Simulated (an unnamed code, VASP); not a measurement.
## One calculation of SrCo2, two programs

```
Sr Co
1.0
    -2.02678    2.02678    4.12581
     2.02678   -2.02678    4.12581
     2.02678    2.02678   -4.12581
Sr Co
1 2
Direct
  0.00000 0.00000 0.00000
  0.63409 0.63409 0.00000
  0.36591 0.36591 0.00000
```

Alike in both runs: functional PBE; k mesh 16 × 16 × 16; occupations gaussian, width 0.1 eV; collinear spin.

The unnamed code relaxed the structure, and its values are those at the end. VASP's run is a single point on that final structure, the one shown.

```csv
,VASP,unnamed code
version,VASP 6.6.1,unnamed code
potentials or method,"VASP PAW PBE potentials, release 64 (Sr_sv, Co)","scalar-relativistic, plane waves, PAW"
plane-wave cutoff (eV),520,420
valence electrons in the cell,28,44
```

The unnamed code gave:

* gap on the k mesh at the Fermi level (eV): none
* pressure (GPa): 0.0
* net moment per atom (μB): 1.15
* size of the moment on the site where the two differ most (μB): 1.79

What did VASP give for the same quantities?

gap on the k mesh at the Fermi level (eV): none; pressure (GPa): 0.1; net moment per atom (μB): 1.14; size of the moment on the site where the two differ most (μB): 1.82.

Site moments also hang on the region over which each program counts them. A gap of «none» marks a metal or a gap that the smearing closes. With one functional, cell and mesh, what is left measures potentials, basis and numerics. VASP's potentials hold 28 valence electrons a cell and the unnamed code's 44, so a difference there can come from the potentials and not from the codes.

Time and hardware:

- unnamed code: 8.5 min of wall time on 1 thread of an Arm Neoverse V2, started by `dft run input.yaml --threads 1 --pin off --max-ram 2560MiB --backend cpu --events-out ev --progress --plain --runs-dir out`.

Each time is that of a single run on a host shared with other jobs, which can slow it. The unnamed code's time covers its whole relaxation, of 5 steps. The unnamed code was a development build. These times show the scale of the cost.
